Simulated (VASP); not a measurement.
Write the native input for VASP 6.6.1 that does the following.

```yaml
Task: single point
Functional: LDA
Potentials_or_basis: VASP PAW LDA potentials, release 64 (Ni)
Cutoff: 600 eV
k_mesh: 15 × 15 × 15
Occupations: fermi-dirac, width 0.1 eV
Spin: no spin polarisation
Dipole_correction: no
Further_INCAR_settings: ALGO = Normal; EDIFF = 1e-06; NBANDS = 11
```

The structure of Ni lies in POSCAR:

```
Ni
1.0
    0.0000000000      1.7725500000      1.7725500000
    1.7725500000      0.0000000000      1.7725500000
    1.7725500000      1.7725500000      0.0000000000
Ni
1
Direct
    0.0000000000      0.0000000000      0.0000000000
```

The input as run:

INCAR

```
  PREC = Accurate
  ENCUT = 600
  EDIFF = 1E-6
  ISMEAR = -1
  SIGMA = 0.1
  LREAL = False
  LASPH = True
  NELM = 120
  ALGO = Normal
  ISIF = 2
  LWAVE = False
  LCHARG = False
  NBANDS = 11
  GGA_COMPAT = False
```

KPOINTS

```
regular mesh
0
Gamma
  15 15 15
```

Potentials or basis: VASP PAW LDA potentials, release 64 (Ni).

Launch:

```console
$ cat potpaw_LDA.64/Ni/POTCAR > POTCAR
$ mpirun -np 1 vasp_std > vasp.out
```

It gave:

| Item | Value |
| --- | --- |
| Pressure | -21.0 GPa |
| Band gap on the k mesh | zero (band 5 reaches 8.68 eV, above the bottom of band 6 at 7.78 eV) |

Caveat: the run has no spin polarisation.

It took 12 s on 1 thread of Intel(R) Xeon(R) Platinum 8488C (Sapphire Rapids), with other jobs on the host, peak memory 0.13 GiB.
